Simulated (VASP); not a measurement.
Input of a VASP 6.6.1 run:

Contents of INCAR:

```
PREC = Accurate ; ENCUT = 520
EDIFF = 1E-6 ; ISMEAR = 0
SIGMA = 0.1 ; LREAL = F
LASPH = T ; NELM = 60
ALGO = Normal ; ISIF = 2
LWAVE = F ; LCHARG = F
GGA = PE ; NBANDS = 37
```

Contents of KPOINTS:

```
regular mesh
0
Gamma
  4 4 4
```

The input POSCAR:

```
Ta2PtS4
1.0
    8.1280265751      0.0000000000      0.0000000000
    0.0000000000      8.1280265751      0.0000000000
    0.0000000000      0.0000000000      3.3025454828
Ta Pt S
2 1 4
Direct
    0.5000000000      0.0000000000      0.2427563655
    0.0000000000      0.5000000000      0.2427563655
    0.5000000000      0.5000000000      0.7430797322
    0.7888008944      0.5000000000      0.7429725292
    0.2111991056      0.5000000000      0.7429725292
    0.5000000000      0.7888008944      0.7429725292
    0.5000000000      0.2111991056      0.7429725292
```

Potentials or basis: VASP PAW PBE potentials, release 64 (Ta_pv, Pt, S).

Run with:

```console
$ cat potpaw_PBE.64/Ta_pv/POTCAR potpaw_PBE.64/Pt/POTCAR potpaw_PBE.64/S/POTCAR > POTCAR
$ mpirun -np 1 vasp_std > vasp.out
```

(1) Predict the band gap on the k mesh.

(2) What does it give for the pressure?

(3) What does it give for the largest force?

## Answers

(1) zero (bands 28 and 29 overlap by 0.98 eV).

(2) 0.0 GPa.

(3) 0.021 eV/Å.

Caveat: the k points lie up to 0.48 Å⁻¹ apart, too coarse for converged energies and pressures of a metal; spin-orbit coupling is left out, which moves the levels of the heavy elements.

Run time: the PBE single point behind this (7 atoms in its input) took 3 min of wall time on one MPI rank of Intel Xeon 8259CL. The host was shared with other jobs, which can slow a run.
